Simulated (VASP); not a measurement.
A run of VASP 6.6.1:

File INCAR:

```
PREC     = Accurate       # precision mode
ENCUT    = 520            # plane-wave cutoff, eV
EDIFF    = 1E-7           # SCF threshold, eV
ISMEAR   = -1             # smearing method
SIGMA    = 0.1448         # smearing width, eV
LREAL    = Auto         
LASPH    = T              # aspherical terms in the spheres
NELM     = 60             # most SCF steps
ALGO     = Normal         # electronic algorithm
ISIF     = 2              # what is computed and relaxed
LWAVE    = F              # write WAVECAR
LCHARG   = F              # write CHGCAR
GGA      = PE             # functional
ISYM     = 0            
NBANDS   = 128            # bands
```

Contents of KPOINTS:

```
Automatic mesh
0
Gamma
  1 1 1
  0.25 0.25 0.25
```

POSCAR

```
Ti7Cu5Ni4Ag4
1.0
    6.7185500000      0.1110650000      0.1315620000
    0.1110650000      6.6664200000      0.2049450000
    0.1315620000      0.2049450000      6.4951710000
Ti Cu Ni Ag
7 5 4 4
Direct
    0.7170855081      0.2054443001      0.0122564924
    0.9459760202      0.8777364486      0.9040833269
    0.3715966262      0.8625627438      0.1609655978
    1.0024763132      0.6192751595      0.2519342237
    0.1900240784      0.6809805689      0.8045987534
    0.1974975700      0.0988427774      0.8869865769
    0.7916007330      0.1982086259      0.5848638254
    0.5711421317      0.9693320858      0.7316562773
    0.6522967124      0.4720169323      0.3109055989
    0.4958285671      0.1654730491      0.4348042458
    0.4744757027      0.3605963505      0.7177956683
    0.0213111731      0.1945008883      0.2222570083
    0.9612292773      0.4086058949      0.9108422270
    0.4155302910      0.7234196882      0.4967266845
    0.8068711424      0.6362722370      0.5812188170
    0.1198931320      0.9279227981      0.4384491928
    0.6344527064      0.6280122399      0.8919717686
    0.7399074209      0.9098283416      0.3303682891
    0.3527996497      0.4109589163      0.1033182956
    0.1560921411      0.3281006809      0.5510682647
```

Potentials or basis: VASP PAW PBE potentials, release 64 (Ti_sv, Cu, Ni, Ag).

Command:

```console
$ cat potpaw_PBE.64/Ti_sv/POTCAR potpaw_PBE.64/Cu/POTCAR potpaw_PBE.64/Ni/POTCAR potpaw_PBE.64/Ag/POTCAR > POTCAR
$ mpirun -np 1 vasp_std > vasp.out
```

Hardware: 1 thread of Intel(R) Xeon(R) Platinum 8488C (Sapphire Rapids), with other jobs on the host.

Task: How long does it take, and how much memory?

Result: It took 2.9 min on 1 thread of Intel(R) Xeon(R) Platinum 8488C (Sapphire Rapids), on a shared host, peak memory 0.35 GiB. Counts: scf iterations 30, k points 1.
